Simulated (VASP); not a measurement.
A run of VASP 6.6.1:

The input INCAR:

```
  ALGO = Normal
  EDIFF = 1E-6
  ENCUT = 500
  GGA = PS
  GGA_COMPAT = F
  ISIF = 2
  ISMEAR = 0
  LASPH = T
  LCHARG = T
  LELF = T
  LMAXMIX = 6
  LREAL = F
  LVHAR = T
  LWAVE = F
  NBANDS = 16
  NELM = 200
  PREC = Accurate
  SIGMA = 0.05
```

The input KPOINTS:

```
k-points
0
Gamma
  6 6 6
```

Contents of POSCAR:

```
AcSe
1.0
    0.0000000000      3.2527255463      3.2527255463
    3.2527255463      0.0000000000      3.2527255463
    3.2527255463      3.2527255463      0.0000000000
Ac Se
1 1
Direct
    0.5000000000      0.5000000000      0.5000000000
    0.0000000000      0.0000000000      0.0000000000
```

Potentials or basis: VASP PAW PBE potentials, release 64 (Ac, Se).

Launch:

```console
$ cat potpaw_PBE.64/Ac/POTCAR potpaw_PBE.64/Se/POTCAR > POTCAR
$ mpirun -np 1 vasp_std > vasp.out
```

Hardware: 1 thread of Intel(R) Xeon(R) 6975P-C (Granite Rapids) (shared host).

Question: Estimate the wall time of this run.

Answer: Wall time 14 s on 1 thread of Intel(R) Xeon(R) 6975P-C (Granite Rapids) (shared host), peak memory 0.22 GiB. Counts: scf iterations 13, k points 16.
